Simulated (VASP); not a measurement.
# SnTe (Fm-3m) in VASP: single point with r2SCAN

Aim: the single point of SnTe with r2SCAN.

Everything below comes from runs of VASP 6.6.1. Logs are shortened: lines on timing, memory, paths and dates and some standing lists are left out, and cuts for length are marked.

## Step 1: The cell of the first run

The structure is cubic, space group Fm-3m (No. 225). Conventional cell: a = 6.284 Å, b = 6.284 Å, c = 6.284 Å, α = 90.00°, β = 90.00°, γ = 90.00°. Te (site symmetry m-3m) has 6 Sn at 3.14 Å within 4.1 Å. Sn (site symmetry m-3m) has 6 Te at 3.14 Å within 4.1 Å.

## Step 2: Single point, r2SCAN

POSCAR reads:

```
SnTe
1.0
   12.5689980000      0.0000000000      0.0000000000
    0.0000000000     12.5689980000      0.0000000000
    0.0000000000      0.0000000000     12.5689980000
Te Sn
32 32
Direct
    0.2500000000      0.0000000000      0.0000000000
    0.2500000000      0.0000000000      0.5000000000
    0.2500000000      0.5000000000      0.0000000000
    0.2500000000      0.5000000000      0.5000000000
    0.7500000000      0.0000000000      0.0000000000
    0.7500000000      0.0000000000      0.5000000000
    0.7500000000      0.5000000000      0.0000000000
    0.7500000000      0.5000000000      0.5000000000
    0.0000000000      0.2500000000      0.0000000000
    0.0000000000      0.2500000000      0.5000000000
    0.0000000000      0.7500000000      0.0000000000
    0.0000000000      0.7500000000      0.5000000000
    0.5000000000      0.2500000000      0.0000000000
    0.5000000000      0.2500000000      0.5000000000
    0.5000000000      0.7500000000      0.0000000000
    0.5000000000      0.7500000000      0.5000000000
    0.0000000000      0.0000000000      0.2500000000
    0.0000000000      0.0000000000      0.7500000000
    0.0000000000      0.5000000000      0.2500000000
    0.0000000000      0.5000000000      0.7500000000
    0.5000000000      0.0000000000      0.2500000000
    0.5000000000      0.0000000000      0.7500000000
    0.5000000000      0.5000000000      0.2500000000
    0.5000000000      0.5000000000      0.7500000000
    0.2500000000      0.2500000000      0.2500000000
    0.2500000000      0.2500000000      0.7500000000
    0.2500000000      0.7500000000      0.2500000000
    0.2500000000      0.7500000000      0.7500000000
    0.7500000000      0.2500000000      0.2500000000
    0.7500000000      0.2500000000      0.7500000000
    0.7500000000      0.7500000000      0.2500000000
    0.7500000000      0.7500000000      0.7500000000
    0.0000000000      0.0000000000      0.0000000000
    0.0000000000      0.0000000000      0.5000000000
    0.0000000000      0.5000000000      0.0000000000
    0.0000000000      0.5000000000      0.5000000000
    0.5000000000      0.0000000000      0.0000000000
    0.5000000000      0.0000000000      0.5000000000
    0.5000000000      0.5000000000      0.0000000000
    0.5000000000      0.5000000000      0.5000000000
    0.2500000000      0.2500000000      0.0000000000
    0.2500000000      0.2500000000      0.5000000000
    0.2500000000      0.7500000000      0.0000000000
    0.2500000000      0.7500000000      0.5000000000
    0.7500000000      0.2500000000      0.0000000000
    0.7500000000      0.2500000000      0.5000000000
    0.7500000000      0.7500000000      0.0000000000
    0.7500000000      0.7500000000      0.5000000000
    0.2500000000      0.0000000000      0.2500000000
    0.2500000000      0.0000000000      0.7500000000
    0.2500000000      0.5000000000      0.2500000000
    0.2500000000      0.5000000000      0.7500000000
    0.7500000000      0.0000000000      0.2500000000
    0.7500000000      0.0000000000      0.7500000000
    0.7500000000      0.5000000000      0.2500000000
    0.7500000000      0.5000000000      0.7500000000
    0.0000000000      0.2500000000      0.2500000000
    0.0000000000      0.2500000000      0.7500000000
    0.0000000000      0.7500000000      0.2500000000
    0.0000000000      0.7500000000      0.7500000000
    0.5000000000      0.2500000000      0.2500000000
    0.5000000000      0.2500000000      0.7500000000
    0.5000000000      0.7500000000      0.2500000000
    0.5000000000      0.7500000000      0.7500000000
```

INCAR.step1 reads:

```
ALGO     = Normal         # electronic algorithm
EDIFF    = 1E-4           # SCF threshold, eV
ENCUT    = 520            # plane-wave cutoff, eV
GGA      = PE             # functional
ISMEAR   = -1             # smearing method
LASPH    = T              # aspherical terms in the spheres
LCHARG   = F              # write CHGCAR
LREAL    = Auto         
LUSENCCL = F            
LWAVE    = T              # write WAVECAR
NBANDS   = 358            # bands
NELM     = 80             # most SCF steps
PREC     = Accurate       # precision mode
SIGMA    = 0.05           # smearing width, eV
```

INCAR.step2 reads:

```
ALGO     = Normal         # electronic algorithm
EDIFF    = 1E-6           # SCF threshold, eV
ENCUT    = 520            # plane-wave cutoff, eV
ISIF     = 2              # what is computed and relaxed
ISMEAR   = -1             # smearing method
ISTART   = 1            
LASPH    = T              # aspherical terms in the spheres
LCHARG   = F              # write CHGCAR
LMIXTAU  = T            
LREAL    = Auto         
LUSENCCL = F            
LWAVE    = F              # write WAVECAR
METAGGA  = R2SCAN         # meta-GGA
NBANDS   = 358            # bands
NELM     = 80             # most SCF steps
PREC     = Accurate       # precision mode
SIGMA    = 0.05           # smearing width, eV
```

KPOINTS reads:

```
k-points
0
Gamma
  1 1 1
```

Potentials or basis: VASP PAW PBE potentials, release 64 (Te, Sn_d).

Run with:

```
cat potpaw_PBE.64/Te/POTCAR potpaw_PBE.64/Sn_d/POTCAR > POTCAR
cp INCAR.step1 INCAR
mpirun -np 1 vasp_gam > vasp.out
cp INCAR.step2 INCAR
mpirun -np 1 vasp_gam > vasp.out
```

OUTCAR:

```text
EDIFF = 1E-6
   ENCUT = 520
   ISIF = 2
   ISMEAR = -1
   ISTART = 1
   LASPH = T
   LREAL = Auto
   METAGGA = R2SCAN
   NELM = 80
   PREC = Accurate

 ion  position               nearest neighbor table
   1  0.250  0.000  0.000-  33 3.14  37 3.14  41 3.14  43 3.14  49 3.14  50 3.14
   2  0.250  0.000  0.500-  34 3.14  38 3.14  42 3.14  44 3.14  49 3.14  50 3.14
   3  0.250  0.500  0.000-  35 3.14  39 3.14  41 3.14  43 3.14  51 3.14  52 3.14
   4  0.250  0.500  0.500-  36 3.14  40 3.14  42 3.14  44 3.14  51 3.14  52 3.14
   5  0.750  0.000  0.000-  33 3.14  37 3.14  45 3.14  47 3.14  53 3.14  54 3.14
   6  0.750  0.000  0.500-  34 3.14  38 3.14  46 3.14  48 3.14  53 3.14  54 3.14
[... 56 lines left out ...]
  63  0.500  0.750  0.250-  15 3.14  16 3.14  21 3.14  23 3.14  27 3.14  31 3.14
  64  0.500  0.750  0.750-  15 3.14  16 3.14  22 3.14  24 3.14  28 3.14  32 3.14

  LATTYP: Found a simple cubic cell.
 ALAT       =    12.5689980000

  Lattice vectors:

 A1 = (  12.5689980000,   0.0000000000,   0.0000000000)
 A2 = (   0.0000000000,  12.5689980000,   0.0000000000)
 A3 = (   0.0000000000,   0.0000000000,  12.5689980000)

Analysis of symmetry for initial positions (statically):
=====================================================================
 Subroutine PRICEL returns following result:

  LATTYP: Found a face centered cubic cell.
 ALAT       =     6.2844990000

  Lattice vectors:

 A1 = (   3.1422495000,  -3.1422495000,   0.0000000000)
 A2 = (   3.1422495000,   0.0000000000,   3.1422495000)
 A3 = (   0.0000000000,  -3.1422495000,   3.1422495000)

  32 primitive cells build up your supercell.

 Routine SETGRP: Setting up the symmetry group for a
 simple cubic supercell.

 Subroutine GETGRP returns: Found 48 space group operations
 (whereof 48 operations were pure point group operations)
 out of a pool of 48 trial point group operations.

The static configuration has the point symmetry O_h .

Analysis of symmetry for dynamics (positions and initial velocities):
=====================================================================
 Subroutine PRICEL returns following result:

  LATTYP: Found a face centered cubic cell.
 ALAT       =     6.2844990000

  Lattice vectors:

 A1 = (   3.1422495000,  -3.1422495000,   0.0000000000)
 A2 = (   3.1422495000,   0.0000000000,   3.1422495000)
[... 89 lines left out ...]
   EDIFFG = 0.1E-04   stopping-criterion for IOM
   NSW    =      0    number of steps for IOM
   IBRION =     -1    ionic relax: 0-MD 1-quasi-New 2-CG
   NFREE  =      0    steps in history (QN), initial steepest desc. (CG)
   ISIF   =      2    stress and relaxation
   ISYM   =      2    0-nonsym 1-usesym 2-fastsym
   POTIM  = 0.5000    time-step for ionic-motion
   TEBEG  =    0.0;   TEEND  =   0.0 temperature during run
   PSTRESS=    0.0 pullay stress
   NELECT =     640.0000    total number of electrons
   NUPDOWN=      -1.0000    fix difference up-down
   EMIN   =  10.00;   EMAX   =-10.00  energy-range for DOS
   EFERMI =   0.00;   METHOD = LEGACY
   ISMEAR =    -1;   SIGMA  =   0.05  broadening in eV -4-tet -1-fermi 0-gaus
   EFERMI_NEDOS =   21; number of points for ismear=-14 and -15
   IALGO  =     38    algorithm
   IMIX   =      4    mixing-type and parameters
     AMIX     =   0.40;   BMIX     =  1.00
     AMIX_MAG =   1.60;   BMIX_MAG =  1.00
  volume/ion in A,a.u.               =      31.03       209.37
  Fermi-wavevector in a.u.,A,eV,Ry     =   1.122451  2.121125 17.141938  1.259897
  Thomas-Fermi vector in A             =   2.259111
   LORBIT       =      0    0 simple, 1 ext, 2 COOP (PROOUT), +10 PAW based schemes
   METAGGA = R2SCAN    functional components
   LHFCALC =     F    Hartree Fock is set to
   AEXX    =    0.0000 exact exchange contribution
   IVDW    =     0    specifies the selected vdW correction
   LEPSILON=     F    determine dielectric tensor
   LRPA    =     F    only Hartree local field effects (RPA)
 non-spin polarized calculation
  energy-cutoff  :      520.00
  volume of cell :     1985.65
 maximum number of plane-waves:     26822
 NGX is ok and might be reduce to    96

 number of electron     639.9999604 magnetization

 Free energy of the ion-electron system (eV)
  ---------------------------------------------------
  ext. energy  EPLUGINS =         0.00000000
  ---------------------------------------------------
  free energy    TOTEN  =     -1599.61575551 eV

  energy without entropy =    -1598.89705211  energy(sigma->0) =    -1599.25640381

 E-fermi :   7.2091     XC(G=0): -10.1123

 val. band max:        6.1135343995   @ k =   0.0000   0.0000   0.0000
 cond. band min:       7.2140019367   @ k =   0.0000   0.0000   0.0000
 fundamental gap:      1.1004675372
 Fermi energy:         7.2090894866

 k-point     1 :       0.0000    0.0000    0.0000
  band No.  band energies     occupation
      1     -15.8280      2.00000
      2     -15.8280      2.00000
      3     -15.8280      2.00000
      4     -15.8215      2.00000
      5     -15.8215      2.00000
      6     -15.8215      2.00000
[... 324 lines left out ...]
    331       7.3512      0.11014
    332       7.3512      0.11014
 [bands above 332 left out]

------------------------ aborting loop because EDIFF is reached ----------------------------------------

  FORCE on cell =-STRESS in cart. coord.  units (eV):
  Direction    XX          YY          ZZ          XY          YZ          ZX
  --------------------------------------------------------------------------------------
  -------------------------------------------------------------------------------------
  Total       33.8263636     33.8263636     33.8263636      0.0000000      0.0000000      0.0000000
  in kB       27.2937949     27.2937949     27.2937949      0.0000000      0.0000000      0.0000000
  external PRESSURE =      27.2937949 kB  Pullay stress =       0.0000000 kB

 VOLUME and BASIS-vectors are now :
 -----------------------------------------------------------------------------
  energy-cutoff  :      520.00
  volume of cell :     1985.65
      direct lattice vectors                 reciprocal lattice vectors
    12.568998000  0.000000000  0.000000000     0.079560837  0.000000000  0.000000000
     0.000000000 12.568998000  0.000000000     0.000000000  0.079560837  0.000000000
     0.000000000  0.000000000 12.568998000     0.000000000  0.000000000  0.079560837

 POSITION                                       TOTAL-FORCE (eV/Angst)
 -----------------------------------------------------------------------------------
      3.14225      0.00000      0.00000        -0.000000     -0.000000      0.000000
      3.14225      0.00000      6.28450        -0.000000     -0.000000     -0.000000
      3.14225      6.28450      0.00000        -0.000000      0.000000     -0.000000
      3.14225      6.28450      6.28450        -0.000000     -0.000000     -0.000000
      9.42675      0.00000      0.00000        -0.000000     -0.000000     -0.000000
      9.42675      0.00000      6.28450         0.000000      0.000000     -0.000000
[... 56 lines left out ...]
      6.28450      9.42675      3.14225        -0.000000      0.000000     -0.000000
      6.28450      9.42675      9.42675         0.000000      0.000000     -0.000000
 -----------------------------------------------------------------------------------
    total drift:                                0.000000      0.000000      0.000000

  FREE ENERGIE OF THE ION-ELECTRON SYSTEM (eV)
  ---------------------------------------------------
  free  energy   TOTEN  =     -1599.6157555124 eV

  energy  without entropy=    -1598.8970521141  energy(sigma->0) =    -1599.25640381
```

Run time: 6.3 min. Hardware: 1 × NVIDIA H100 80GB with 1 thread of AMD EPYC 7R13 (Zen 3), shared host; peak memory 2.4 GiB.

Results:

- Free energy: -1599.6158 eV
- Pressure: 2.7 GPa

Caveat: the k points lie up to 0.50 Å⁻¹ apart; this odd mesh misses L, so gap, dielectric constants and Born charges aren't listed; the PAW data sets were made with another functional, which shifts forces and pressure a little; spin-orbit coupling is left out, which moves the levels of the heavy elements.
